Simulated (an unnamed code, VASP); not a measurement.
**WSeS: VASP beside the unnamed code**

```xyz
3
Lattice="3.2231 0.0000 0.0000 -1.6115 2.7913 0.0000 0.0000 0.0000 26.0000" Properties=species:S:1:pos:R:3 pbc="T T T"
S     1.6115    0.9304    7.8474
W     0.0000    1.8608    9.3722
Se    1.6115    0.9304   11.0619
```

Alike in both runs: task single point; functional PBEsol; dispersion D3(BJ); k mesh 12 × 12 × 1; occupations gaussian, width 0.04 eV; no spin polarisation.

|  | VASP | unnamed code |
| --- | --- | --- |
| version | VASP 6.6.1 | unnamed code |
| potentials or method | VASP PAW PBE potentials, release 64 (S, W_sv, Se), cutoff 400 eV | scalar-relativistic, plane waves, PAW |
| valence electrons in the cell | 26 | 36 |

```tsv
	VASP	unnamed code	unnamed code less VASP
gap on the k mesh at the Fermi level (eV)	1.75	1.75	+0.001
least direct gap on the mesh (eV)	1.75	1.75	+0.001
rms of the force components (eV/Å)	0.080	0.055	-0.0254
```

VASP's potentials were made for PBE, not for PBEsol, and the unnamed code warns of the same on its side. Atom by atom the forces differ by 0.026 eV/Å (rms over components). VASP's potentials hold 26 valence electrons a cell and the unnamed code's 36, so a difference there can come from the potentials and not from the codes. The unnamed code's warnings: xc potential rough in thin density.

Spin-orbit coupling is off throughout.

How long it took:

- unnamed code: 5.3 s of wall time on 2 threads of an Intel Xeon Platinum 8488C (Sapphire Rapids), started by `dft run input.yaml --threads 2 --pin off --max-ram 5120MiB --backend cpu --events-out ev --progress --plain --runs-dir out`.

Each run was timed once on a host shared with other jobs, which can slow it. A time includes anything else that the run computed. The unnamed code was a development build.
